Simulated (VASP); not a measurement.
# Nd3BeCl (P4/mmm) in VASP: relaxation of cell and atoms with PBE

Aim: the relaxation of cell and atoms of Nd3BeCl with PBE.

All numbers are computed with VASP 6.6.1; they aren't measurements. Logs are shortened: lines on timing, memory, paths and dates and some standing lists are left out, and cuts for length are marked.

## (1) The cell of the first run

The structure is tetragonal, space group P4/mmm (No. 123). The conventional cell has a = 5.657 Å, b = 5.657 Å, c = 5.527 Å, α = 90.00°, β = 90.00°, γ = 90.00°. Within 3.7 Å of Nd (site symmetry mmm) lie 2 Be at 2.83 Å and 2 Cl at 2.83 Å. Within 3.6 Å of Nd (site symmetry 4/mmm) lie 2 Be at 2.76 Å. Be (site symmetry 4/mmm) has 6 Nd at 2.76 to 2.83 Å within 3.6 Å. Cl (site symmetry 4/mmm) has 4 Nd at 2.83 Å within 3.7 Å.

The cell was built from a structure type or drawn by symmetry, and may not be a known phase.

## (2) Relaxation of cell and atoms, PBE

File INCAR:

```
PREC = Accurate
ENCUT = 600
EDIFF = 1E-7
ISMEAR = 0
SIGMA = 0.1
LREAL = F
LASPH = T
NELM = 200
ALGO = Normal
ISIF = 3
LWAVE = F
LCHARG = F
GGA = PE
IBRION = 2
NSW = 100
EDIFFG = -0.01
GGA_COMPAT = F
NELMIN = 4
LMAXMIX = 6
```

File KPOINTS:

```
Automatic mesh
0
Gamma
  8 8 8
```

File POSCAR:

```
Nd3BeCl
1.0
    5.6571824792      0.0000000000      0.0000000000
    0.0000000000      5.6571824792      0.0000000000
    0.0000000000      0.0000000000      5.5273469448
Nd Be Cl
3 1 1
Direct
    0.5000000000      0.0000000000      0.0000000000
    0.0000000000      0.5000000000      0.0000000000
    0.5000000000      0.5000000000      0.5000000000
    0.5000000000      0.5000000000      0.0000000000
    0.0000000000      0.0000000000      0.0000000000
```

Potentials or basis: VASP PAW PBE potentials, release 64 (Nd_3, Be, Cl), 4f in core.

On the command line:

```bash
cat potpaw_PBE.64/Nd_3/POTCAR potpaw_PBE.64/Be/POTCAR potpaw_PBE.64/Cl/POTCAR > POTCAR
mpirun -np 1 vasp_std > vasp.out
```

OUTCAR:

```text
PREC = Accurate
   ENCUT = 600
   EDIFF = 1E-7
   ISMEAR = 0
   LREAL = F
   LASPH = T
   NELM = 200
   ISIF = 3
   GGA = PE
   IBRION = 2
   NSW = 100
   EDIFFG = -0.01
   NELMIN = 4

 ion  position               nearest neighbor table
   1  0.500  0.000  0.000-   4 2.83   5 2.83   4 2.83   5 2.83
   2  0.000  0.500  0.000-   4 2.83   5 2.83   5 2.83   4 2.83
   3  0.500  0.500  0.500-   4 2.76   4 2.76
   4  0.500  0.500  0.000-   3 2.76   3 2.76   1 2.83   2 2.83   1 2.83   2 2.83
   5  0.000  0.000  0.000-   1 2.83   2 2.83   2 2.83   1 2.83

  LATTYP: Found a simple tetragonal cell.
 ALAT       =     5.6571824792
 C/A-ratio  =     0.9770494350

  Lattice vectors:

 A1 = (   5.6571824792,   0.0000000000,   0.0000000000)
 A2 = (   0.0000000000,   5.6571824792,   0.0000000000)
 A3 = (   0.0000000000,   0.0000000000,   5.5273469448)

Analysis of symmetry for initial positions (statically):
=====================================================================
 Subroutine PRICEL returns:
 Original cell was already a primitive cell.

 Routine SETGRP: Setting up the symmetry group for a
 simple tetragonal supercell.

 Subroutine GETGRP returns: Found 16 space group operations
 (whereof 16 operations were pure point group operations)
 out of a pool of 16 trial point group operations.

The static configuration has the point symmetry D_4h.

Analysis of symmetry for dynamics (positions and initial velocities):
=====================================================================
 Subroutine PRICEL returns:
 Original cell was already a primitive cell.

 Routine SETGRP: Setting up the symmetry group for a
 simple tetragonal supercell.

 Subroutine GETGRP returns: Found 16 space group operations
 (whereof 16 operations were pure point group operations)
 out of a pool of 16 trial point group operations.

The dynamic configuration has the point symmetry D_4h.

 Subroutine INISYM returns: Found 16 space group operations
 (whereof 16 operations are pure point group operations),
 and found     1 'primitive' translations

[... 160 lines left out ...]
  external PRESSURE =       0.4557727 kB  Pullay stress =       0.0000000 kB

 VOLUME and BASIS-vectors are now :
 -----------------------------------------------------------------------------
  energy-cutoff  :      600.00
  volume of cell :      176.90
      direct lattice vectors                 reciprocal lattice vectors
     5.657182479  0.000000000  0.000000000     0.176766439  0.000000000  0.000000000
     0.000000000  5.657182479  0.000000000     0.000000000  0.176766439  0.000000000
     0.000000000  0.000000000  5.527346945     0.000000000  0.000000000  0.180918623

 POSITION                                       TOTAL-FORCE (eV/Angst)
 -----------------------------------------------------------------------------------
      2.82859      0.00000      0.00000         0.000000      0.000000      0.000000
      0.00000      2.82859      0.00000         0.000000      0.000000      0.000000
      2.82859      2.82859      2.76367         0.000000      0.000000      0.000000
      2.82859      2.82859      0.00000         0.000000      0.000000      0.000000
      0.00000      0.00000      0.00000         0.000000      0.000000      0.000000
 -----------------------------------------------------------------------------------
    total drift:                                0.000000      0.000000      0.000000

  FREE ENERGIE OF THE ION-ELECTRON SYSTEM (eV)
  ---------------------------------------------------
  free  energy   TOTEN  =       -20.7042511879 eV

  energy  without entropy=      -20.6769777582  energy(sigma->0) =      -20.69061447

--------------------------------------- Ionic step        2  -------------------------------------------

 number of electron      42.0000001 magnetization

 Free energy of the ion-electron system (eV)
  ---------------------------------------------------
  ext. energy  EPLUGINS =         0.00000000
  ---------------------------------------------------
  free energy    TOTEN  =       -20.70428054 eV

  energy without entropy =      -20.67698051  energy(sigma->0) =      -20.69063052

 E-fermi :   2.4493     XC(G=0):  -8.3160

 val. band max:        2.4343212672   @ k =   0.0000   0.0000   0.5000
 cond. band min:       2.4496679033   @ k =   0.5000   0.2500   0.1250
 fundamental gap:      0.0153466361
 Fermi energy:         2.4492608275

 k-point     1 :       0.0000    0.0000    0.0000
  band No.  band energies     occupation
      1     -35.9054      2.00000
      2     -35.8253      2.00000
      3     -35.8011      2.00000
      4     -17.2500      2.00000
      5     -17.2500      2.00000
      6     -17.1515      2.00000
[... 661 lines left out ...]
     24       3.1345      0.00000
     25       3.5028      0.00000

 [... further k-points ...]

------------------------ aborting loop because EDIFF is reached ----------------------------------------

  FORCE on cell =-STRESS in cart. coord.  units (eV):
  Direction    XX          YY          ZZ          XY          YZ          ZX
  --------------------------------------------------------------------------------------
  -------------------------------------------------------------------------------------
  Total       -0.0144982     -0.0144982      0.0025258      0.0000000      0.0000000      0.0000000
  in kB       -0.1311215     -0.1311215      0.0228434      0.0000000      0.0000000      0.0000000
  external PRESSURE =      -0.0797999 kB  Pullay stress =       0.0000000 kB

 VOLUME and BASIS-vectors are now :
 -----------------------------------------------------------------------------
  energy-cutoff  :      600.00
  volume of cell :      177.15
      direct lattice vectors                 reciprocal lattice vectors
     5.660408029  0.000000000 -0.000000000     0.176665709 -0.000000000 -0.000000000
     0.000000000  5.660408029 -0.000000000    -0.000000000  0.176665709 -0.000000000
     0.000000000  0.000000000  5.529094978     0.000000000  0.000000000  0.180861426

 POSITION                                       TOTAL-FORCE (eV/Angst)
 -----------------------------------------------------------------------------------
      2.83020      0.00000     -0.00000        -0.000000     -0.000000      0.000000
      0.00000      2.83020     -0.00000        -0.000000      0.000000      0.000000
      2.83020      2.83020      2.76455         0.000000      0.000000      0.000000
      2.83020      2.83020     -0.00000        -0.000000     -0.000000      0.000000
      0.00000      0.00000      0.00000        -0.000000     -0.000000      0.000000
 -----------------------------------------------------------------------------------
    total drift:                                0.000000      0.000000      0.000000

  FREE ENERGIE OF THE ION-ELECTRON SYSTEM (eV)
  ---------------------------------------------------
  free  energy   TOTEN  =       -20.7042805432 eV

  energy  without entropy=      -20.6769805052  energy(sigma->0) =      -20.69063052

 reached required accuracy - stopping structural energy minimisation
```

OSZICAR:

```text
N       E                     dE             d eps       ncg     rms          rms(c)
DAV:   1     0.369126640599E+03    0.36913E+03   -0.20412E+04  3750   0.164E+03
[... 20 lines left out ...]
DAV:   2    -0.207044348867E+02    0.33163E-03   -0.16613E-03  4905   0.245E-01    0.725E-02
DAV:   3    -0.207042677406E+02    0.16715E-03   -0.70521E-04  5452   0.156E-01    0.172E-02
DAV:   4    -0.207042776777E+02   -0.99371E-05   -0.90020E-05  5524   0.327E-02    0.129E-02
DAV:   5    -0.207042824009E+02   -0.47231E-05   -0.13609E-05  6769   0.142E-02    0.114E-02
DAV:   6    -0.207042809681E+02    0.14328E-05   -0.85491E-06  5948   0.158E-02    0.823E-04
DAV:   7    -0.207042805184E+02    0.44967E-06   -0.75030E-07  4947   0.326E-03    0.358E-04
DAV:   8    -0.207042805432E+02   -0.24823E-07   -0.38579E-08  2208   0.985E-04
   2 F= -.20704281E+02 E0= -.20690631E+02  d E =-.293553E-04
```

CONTCAR:

```text
Nd3BeCl
   1.00000000000000
     5.6604080293377788    0.0000000000000000   -0.0000000000000000
     0.0000000000000000    5.6604080293377788   -0.0000000000000000
     0.0000000000000000    0.0000000000000000    5.5290949780955145
  Nd              Be              Cl
     3     1     1
Direct
     0.5000000000000000    0.0000000000000000    0.0000000000000000
     0.0000000000000000    0.5000000000000000    0.0000000000000000
     0.5000000000000000    0.5000000000000000    0.5000000000000000
     0.5000000000000000    0.5000000000000000    0.0000000000000000
     0.0000000000000000    0.0000000000000000    0.0000000000000000

  0.00000000E+00  0.00000000E+00  0.00000000E+00
  0.00000000E+00  0.00000000E+00  0.00000000E+00
  0.00000000E+00  0.00000000E+00  0.00000000E+00
  0.00000000E+00  0.00000000E+00  0.00000000E+00
  0.00000000E+00  0.00000000E+00  0.00000000E+00
```

Run time: 5.1 min. Hardware: 1 thread of Intel Xeon 6975P-C (Granite Rapids), shared host; peak memory 0.59 GiB.

Results:

```
Free energy                           : -20.7043 eV
Relaxed volume                        : 35.43 Å³/atom
Relaxed cell                          : a = 5.660 Å, b = 5.660 Å, c = 5.529 Å, α = 90.00°, β = 90.00°, γ = 90.00°
Space group after relaxing (to 0.1 Å) : P4/mmm (No. 123)
Energy gained by relaxing             : 0.0 meV/atom
Ionic steps                           : 2
Pressure after relaxing               : 0.0 GPa
Band gap on the k mesh                : zero (bands 21 and 22 overlap by 0.78 eV)
```

Final structure:
```
Nd Be Cl
1.0
     5.66041    0.00000    0.00000
     0.00000    5.66041    0.00000
     0.00000    0.00000    5.52909
Nd Be Cl
3 1 1
Direct
  0.50000 0.00000 0.00000
  0.00000 0.50000 0.00000
  0.50000 0.50000 0.50000
  0.50000 0.50000 0.00000
  0.00000 0.00000 0.00000
```

Caveat: spin-orbit coupling is left out, which moves the levels of the heavy elements; the 4f electrons are frozen in the core, so they carry no moment and show no levels; the run has no spin polarisation. With open d or f shells a metallic result of PBE can be an artefact of self-interaction; +U or a hybrid may open a gap.
